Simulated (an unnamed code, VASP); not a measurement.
**GaP: VASP beside the unnamed code**

Contents of INCAR:

```
  PREC = Accurate
  ENCUT = 520
  EDIFF = 1E-7
  ISMEAR = 0
  SIGMA = 0.05
  LREAL = F
  LASPH = T
  NELM = 100
  ALGO = Normal
  ISIF = 2
  LWAVE = F
  LCHARG = F
  GGA = PS
  NBANDS = 66
```

File KPOINTS:

```
Automatic mesh
0
Gamma
  8 8 2
```

File POSCAR:

```
GaP
1.0
   -3.8296334783      0.0000000000      0.0000000000
   -1.9148167392     -3.3165598794      0.0000000000
    0.0000000000      0.0000000000     19.0758891861
Ga P
6 6
Direct
    0.6666666667      0.6666666667      0.7691327722
    0.0000000000      1.0000000000      0.4357994389
    0.3333333333      0.3333333333      0.1024661056
    0.6666666667      0.6666666667      0.8975338944
    1.0000000000      1.0000000000      0.5642005611
    0.3333333333      0.3333333333      0.2308672278
    0.6666666667      0.6666666667      0.3911298548
    1.0000000000      1.0000000000      0.0577965214
    0.3333333333      0.3333333333      0.7244631881
    0.6666666667      0.6666666667      0.2755368119
    1.0000000000      1.0000000000      0.9422034786
    0.3333333333      0.3333333333      0.6088701452
```

Input for the unnamed code:

```yaml
crystal:
  lattice:
    - [-3.8296334783, 0.0, 0.0]
    - [-1.9148167392, -3.3165598794, 0.0]
    - [0.0, 0.0, 19.0758891861]
  atoms:
    - { symbol: Ga, position: [0.6666666667, 0.6666666667, 0.7691327722] }
    - { symbol: Ga, position: [0.0, 1.0, 0.4357994389] }
    - { symbol: Ga, position: [0.3333333333, 0.3333333333, 0.1024661056] }
    - { symbol: Ga, position: [0.6666666667, 0.6666666667, 0.8975338944] }
    - { symbol: Ga, position: [1.0, 1.0, 0.5642005611] }
    - { symbol: Ga, position: [0.3333333333, 0.3333333333, 0.2308672278] }
    - { symbol: P, position: [0.6666666667, 0.6666666667, 0.3911298548] }
    - { symbol: P, position: [1.0, 1.0, 0.0577965214] }
    - { symbol: P, position: [0.3333333333, 0.3333333333, 0.7244631881] }
    - { symbol: P, position: [0.6666666667, 0.6666666667, 0.2755368119] }
    - { symbol: P, position: [1.0, 1.0, 0.9422034786] }
    - { symbol: P, position: [0.3333333333, 0.3333333333, 0.6088701452] }
basis:
  ecutwfc: 420
kpoints:
  mp_grid: { grid: [8, 8, 2] }
hamiltonian:
  xc: pbesol
  pseudopotentials: { kind: paw, paw: { folder: soft_1 } }
scf:
  occupations: { method: gaussian, width: 0.05 }
output:
  forces: true
  stress: true
  eigenvalues: true
```

Alike in both runs: task single point; functional PBEsol; k mesh 8 × 8 × 2; occupations gaussian, width 0.05 eV; no spin polarisation.

```csv
,VASP,unnamed code
version,VASP 6.6.1,unnamed code
potentials or method,"VASP PAW PBE potentials, release 64 (Ga_d, P)","scalar-relativistic, plane waves, PAW"
plane-wave cutoff (eV),520,420
valence electrons in the cell,108,108
```

```tsv
	VASP	unnamed code	unnamed code less VASP
gap on the k mesh at the Fermi level (eV)	0.69	0.68	-0.011
least direct gap on the mesh (eV)	1.15	1.15	0.000
pressure (GPa)	-0.1	0.0	+0.06
rms of the force components (eV/Å)	0.004	0.001	-0.0028
```

VASP's potentials were made for PBE, not for PBEsol, and the unnamed code warns of the same on its side. Atom by atom the forces differ by 0.005 eV/Å (rms over components).

Run times:

|  | VASP | unnamed code |
| --- | --- | --- |
| wall time | not given | 18 s |
| run on | 1 core | 2 threads |
| processor | Intel Xeon Platinum 8259CL (Skylake/Cascade Lake) | Arm Neoverse N1 |
| launch command | `mpirun -np 1 vasp_std > vasp.out` | `dft run input.yaml --threads 2 --pin off --max-ram 4096MiB --backend cpu --events-out ev --progress --plain --runs-dir out` |

Each time is that of a single run on a host shared with other jobs, which can slow it. A run may also have computed things that aren't shown. The unnamed code was a development build. These times show the scale of the cost.
